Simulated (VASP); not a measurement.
# NiSbCO (P1) in VASP: single point with PBE+U

Aim: the single point of NiSbCO with PBE+U.

Program: VASP 6.6.1. These are calculated values, not measurements. Logs are shortened: lines on timing, memory, paths and dates and some standing lists are left out, and cuts for length are marked.

### Step 1. The cell of the first run

The typed cell holds 8 atoms: a = 3.717 Å, b = 3.798 Å, c = 7.572 Å, α = 90.23°, β = 91.43°, γ = 90.65°.

### Step 2. Single point, PBE+U, collinear spin, zero start

Input file INCAR:

```
PREC = Accurate ; ENCUT = 520
EDIFF = 1E-6 ; ISMEAR = -1
SIGMA = 0.1 ; LREAL = F
LASPH = T ; NELM = 150
ALGO = Normal ; ISIF = 2
LWAVE = F ; LCHARG = F
ISPIN = 2 ; MAGMOM = 0 0 0 0 0 0 0 0
LORBIT = 11 ; LMAXMIX = 4
LDAU = T ; LDAUTYPE = 2
LDAUL = -1 2 -1 -1 ; LDAUU = 0 4.01 0 0
LDAUJ = 0 0 0 0 ; LDAUPRINT = 1
GGA = PE ; NBANDS = 39
```

Input file KPOINTS:

```
Automatic mesh
0
Gamma
  5 5 3
  0 0.5 0.5
```

Input file POSCAR:

```
NiSbCO
1.0
    3.7170620000     -0.0214900000     -0.0469540000
   -0.0214900000      3.7974690000     -0.0078140000
   -0.0939980000     -0.0156420000      7.5709270000
Sb Ni O C
2 2 2 2
Direct
    0.2636380000      0.2620670000      0.1454530000
    0.7400900000      0.7535980000      0.8529240000
    0.7758760000      0.2416410000      0.4948360000
    0.2626250000      0.7578390000      0.5149550000
    0.7749850000      0.2568490000      0.0213520000
    0.2564750000      0.7415360000      0.0007360000
    0.2402770000      0.2635070000      0.6214930000
    0.7634410000      0.7594370000      0.3763690000
```

Potentials or basis: VASP PAW PBE potentials, release 64 (Sb, Ni, O, C).

The run is started by

```console
cat potpaw_PBE.64/Sb/POTCAR potpaw_PBE.64/Ni/POTCAR potpaw_PBE.64/O/POTCAR potpaw_PBE.64/C/POTCAR > POTCAR
mpirun -np 1 vasp_std > vasp.out
```

OUTCAR:

```text
PREC = Accurate
   ENCUT = 520
   EDIFF = 1E-6
   ISMEAR = -1
   LREAL = F
   LASPH = T
   NELM = 150
   ISIF = 2
   ISPIN = 2
   LORBIT = 11
   GGA = PE

 ion  position               nearest neighbor table
   1  0.264  0.262  0.145-   5 2.02   6 2.13   5 2.14   6 2.26   3 3.22   3 3.25   4 3.37   4 3.40
                             2 3.42   2 3.47   2 3.48   2 3.48
   2  0.740  0.754  0.853-   6 2.14   6 2.20   5 2.28   5 2.29   4 3.08   4 3.25   3 3.29   3 3.34
                             1 3.42   1 3.47   1 3.48   1 3.48
   3  0.776  0.242  0.495-   7 1.95   8 2.04   8 2.17   7 2.23   4 2.60   4 2.64   4 2.65   4 2.76
                             1 3.22   1 3.25   2 3.29   2 3.34
   4  0.263  0.758  0.515-   7 2.05   7 2.08   8 2.11   8 2.16   3 2.60   3 2.64   3 2.65   3 2.76
                             2 3.08   2 3.25   1 3.37   1 3.40
   5  0.775  0.257  0.021-   1 2.02   1 2.14   2 2.28   2 2.29
   6  0.256  0.742  0.001-   1 2.13   2 2.14   2 2.20   1 2.26
   7  0.240  0.264  0.621-   3 1.95   4 2.05   4 2.08   3 2.23
   8  0.763  0.759  0.376-   3 2.04   4 2.11   4 2.16   3 2.17

  LATTYP: Found a triclinic cell.
 ALAT       =     3.7975378451
 B/A-ratio  =     1.4073363498
 C/A-ratio  =     2.4545898070
 COS(alpha) =     0.0002824503
 COS(beta)  =     0.4061406329
 COS(gamma) =     0.7185008715

  Lattice vectors:

 A1 = (   0.0214900000,  -3.7974690000,   0.0078140000)
 A2 = (   3.7385520000,  -3.8189590000,  -0.0391400000)
 A3 = (  -3.7895700000,  -3.7916210000,   7.6256950000)

Analysis of symmetry for initial positions (statically):
=====================================================================
 Subroutine PRICEL returns:
 Original cell was already a primitive cell.

 Routine SETGRP: Setting up the symmetry group for a
 triclinic supercell.

 Subroutine GETGRP returns: Found  1 space group operations
 (whereof  1 operations were pure point group operations)
 out of a pool of  2 trial point group operations.

The static configuration has the point symmetry C_1 .

Analysis of symmetry for dynamics (positions and initial velocities):
=====================================================================
 Subroutine PRICEL returns:
 Original cell was already a primitive cell.
[... 240 lines left out ...]
  o =  0.9026  v =  0.0710 -0.0065  0.9867 -0.0615 -0.1322  0.0000  0.0000  0.0000  0.0000  0.0000      0.0000  0.0000  0.0000  0.0000  0.0000  0.0000  0.0000  0.0000  0.0000  0.0000
  o =  0.9026  v =  0.0000  0.0000  0.0000  0.0000  0.0000  0.0710 -0.0065  0.9867 -0.0615 -0.1322      0.0000  0.0000  0.0000  0.0000  0.0000  0.0000  0.0000  0.0000  0.0000  0.0000

 number of electron      50.0000011 magnetization       0.0000005

 Free energy of the ion-electron system (eV)
  ---------------------------------------------------
  ext. energy  EPLUGINS =         0.00000000
  ---------------------------------------------------
  free energy    TOTEN  =       -40.22829359 eV

  energy without entropy =      -40.14286154  energy(sigma->0) =      -40.18557757

 E-fermi :   7.8323     XC(G=0): -11.1514

 val. band max:        7.8200259165   @ k =   0.2000   0.5000   0.1667
 cond. band min:       7.8347857170   @ k =  -0.2000   0.5000   0.1667
 fundamental gap:      0.0147598005
 Fermi energy:         7.8322547117

 spin component 1

 k-point     1 :      -0.0000    0.1000    0.1667
  band No.  band energies     occupation
      1     -14.2653      1.00000
      2     -11.8124      1.00000
      3      -4.0502      1.00000
      4      -3.1964      1.00000
      5      -1.5236      1.00000
      6      -0.5622      1.00000
[... 1913 lines left out ...]
     36      15.6253      0.00000
     37      15.9866      0.00000

 [... further k-points ...]

 [bands above 37 left out]

------------------------ aborting loop because EDIFF is reached ----------------------------------------

  FORCE on cell =-STRESS in cart. coord.  units (eV):
  Direction    XX          YY          ZZ          XY          YZ          ZX
  --------------------------------------------------------------------------------------
  -------------------------------------------------------------------------------------
  Total       -0.9058739     -7.6178999      1.0844925      0.4449683     -0.6650678      0.6003066
  in kB      -13.5837452   -114.2318064     16.2621635      6.6723818     -9.9728143      9.0017083
  external PRESSURE =     -37.1844627 kB  Pullay stress =       0.0000000 kB

 VOLUME and BASIS-vectors are now :
 -----------------------------------------------------------------------------
  energy-cutoff  :      520.00
  volume of cell :      106.85
      direct lattice vectors                 reciprocal lattice vectors
     3.717062000 -0.021490000 -0.046954000     0.269080764  0.001529618  0.003343974
    -0.021490000  3.797469000 -0.007814000     0.001529617  0.263343103  0.000563074
    -0.093998000 -0.015642000  7.570927000     0.001670386  0.000281285  0.132105542

 POSITION                                       TOTAL-FORCE (eV/Angst)
 -----------------------------------------------------------------------------------
      0.96065      0.98725      1.08679         0.614775     -0.163824      3.672977
      2.65459      2.83252      6.41679         0.063454     -0.056394     -2.630174
      2.83227      0.89321      3.70805        -0.037541      0.134558      0.120733
      0.91150      2.86417      3.88043        -0.111918     -0.108390     -0.415018
      2.87314      0.95839      0.12326        -0.996504     -0.165043     -1.723401
      0.93733      2.81044     -0.01226         0.221655      0.444184      0.256046
      0.82904      0.98577      4.69194         0.257276     -0.131571     -1.441633
      2.78606      2.86164      2.80768        -0.011195      0.046479      2.160469
 -----------------------------------------------------------------------------------
    total drift:                                0.000131      0.000461     -0.000058

  FREE ENERGIE OF THE ION-ELECTRON SYSTEM (eV)
  ---------------------------------------------------
  free  energy   TOTEN  =       -40.2282935927 eV

  energy  without entropy=      -40.1428615407  energy(sigma->0) =      -40.18557757

 total charge

# of ion       s       p       d       tot
------------------------------------------
    1        1.335   0.803   0.114   2.252
    2        1.355   0.757   0.091   2.203
    3        0.446   0.468   8.508   9.422
    4        0.435   0.457   8.501   9.393
    5        1.594   3.478   0.000   5.071
    6        1.592   3.469   0.000   5.061
    7        0.904   1.255   0.000   2.159
    8        0.915   1.223   0.000   2.139
--------------------------------------------------
tot          8.577  11.911  17.214  37.702

 magnetization (x)

# of ion       s       p       d       tot
------------------------------------------
    1        0.000   0.000   0.000   0.000
    2        0.000  -0.000  -0.000  -0.000
    3        0.000  -0.000   0.000   0.000
    4       -0.000  -0.000   0.000   0.000
    5       -0.000   0.000   0.000   0.000
    6       -0.000   0.000   0.000  -0.000
    7        0.000  -0.000   0.000  -0.000
    8       -0.000   0.000   0.000  -0.000
--------------------------------------------------
tot         -0.000  -0.000   0.000   0.000
```

OSZICAR:

```text
N       E                     dE             d eps       ncg     rms          rms(c)
DAV:   1     0.416201199025E+03    0.41620E+03   -0.21333E+04  5928   0.133E+03
DAV:   2     0.105067412948E+02   -0.40569E+03   -0.37487E+03  6448   0.331E+02
DAV:   3    -0.454337599370E+02   -0.55941E+02   -0.53315E+02  6959   0.129E+02
DAV:   4    -0.475726320047E+02   -0.21389E+01   -0.21212E+01  6872   0.266E+01
DAV:   5    -0.476121783050E+02   -0.39546E-01   -0.39531E-01  6912   0.389E+00    0.227E+01
DAV:   6    -0.502757987628E+02   -0.26636E+01   -0.43629E+01  7397   0.111E+02    0.306E+01
DAV:   7    -0.402441528520E+02    0.10032E+02   -0.21254E+01  8137   0.921E+01    0.566E+00
DAV:   8    -0.402821760002E+02   -0.38023E-01   -0.32522E+00  8492   0.130E+01    0.316E+00
DAV:   9    -0.402877557307E+02   -0.55797E-02   -0.55470E-01  7587   0.124E+01    0.282E+00
DAV:  10    -0.402831359454E+02    0.46198E-02   -0.34947E-01  7067   0.157E+01    0.269E+00
DAV:  11    -0.402260108927E+02    0.57125E-01   -0.96463E-02  8059   0.825E+00    0.448E-01
DAV:  12    -0.402281322839E+02   -0.21214E-02   -0.19840E-02  7901   0.133E+00    0.342E-01
DAV:  13    -0.402279595986E+02    0.17269E-03   -0.33031E-03  8060   0.783E-01    0.121E-01
DAV:  14    -0.402282675264E+02   -0.30793E-03   -0.95759E-04  7463   0.192E-01    0.348E-02
DAV:  15    -0.402282850326E+02   -0.17506E-04   -0.12860E-04  7393   0.745E-02    0.191E-02
DAV:  16    -0.402282940546E+02   -0.90220E-05   -0.23130E-05  7739   0.420E-02    0.122E-02
DAV:  17    -0.402282935927E+02    0.46191E-06   -0.86330E-06  6846   0.302E-02
   1 F= -.40228294E+02 E0= -.40185578E+02  d E =-.854321E-01  mag=     0.0000
```

stdout:

```text
POSCAR found type information on POSCAR SbNiO C
 POSCAR found :  4 types and       8 ions
 scaLAPACK will be used
 LDA part: xc-table for (Slater+PW92), standard interpolation
 POSCAR, INCAR and KPOINTS ok, starting setup
 FFT: planning ... GRIDC
 FFT: planning ... GRID_SOFT
 FFT: planning ... GRID
 WAVECAR not read
 entering main loop
```

Run time: 5.6 min. Hardware: 1 thread of Intel Xeon Platinum 8259CL at 2.50GHz (Skylake/Cascade Lake), shared host; peak memory 0.4 GiB.

Results:

| Item | Value |
| --- | --- |
| Free energy | -40.2283 eV |
| Pressure | -3.7 GPa |
| Largest force | 3.728 eV/Å |
| Band gap on the k mesh | zero (filled and empty bands overlap) |
| Net moment | 0.00 μB per cell |
| Valence electrons inside the program's atomic spheres | Sb 2.25, 2.20; Ni 9.42, 9.39; O 5.07, 5.06; C 2.16, 2.14 |

Forces on the atoms (eV/Å):
```
Sb   0.615 -0.164  3.673
Sb   0.063 -0.056 -2.630
Ni  -0.038  0.135  0.121
Ni  -0.112 -0.108 -0.415
O   -0.997 -0.165 -1.723
O    0.222  0.444  0.256
C    0.257 -0.132 -1.442
C   -0.011  0.046  2.160
```

Levels at points of the mesh, in eV from the Fermi level:
Spin up:
```
           k point  band 22  band 23  band 24  band 25  band 26  band 27  band 28  band 29
(0.00, 0.50, 0.50)    -1.82    -0.94    -0.84     1.18     1.25     1.39     1.39     2.44
```
Spin down:
```tsv
k point	band 22	band 23	band 24	band 25	band 26	band 27	band 28	band 29
(0.00, 0.50, 0.50)	-1.82	-0.94	-0.84	1.18	1.25	1.39	1.39	2.44
```

Eigenvalues of the final occupation matrices:
| site | spin | trace | eigenvalues |
| --- | --- | --- | --- |
| site 3 d | 1 | 4.27 | 0.77 0.85 0.86 0.89 0.90 |
| site 3 d | 2 | 4.27 | 0.77 0.85 0.86 0.89 0.90 |
| site 4 d | 1 | 4.27 | 0.76 0.85 0.86 0.89 0.90 |
| site 4 d | 2 | 4.27 | 0.76 0.85 0.86 0.89 0.90 |

Caveat: the stress differs along the axes, from -11 to 2 GPa; no moment was typed at the start, so none could form; spin-orbit coupling is left out, which moves the levels of the heavy elements; forces of over 1 eV/Å act on the atoms, so gaps and moduli don't describe the material at rest.
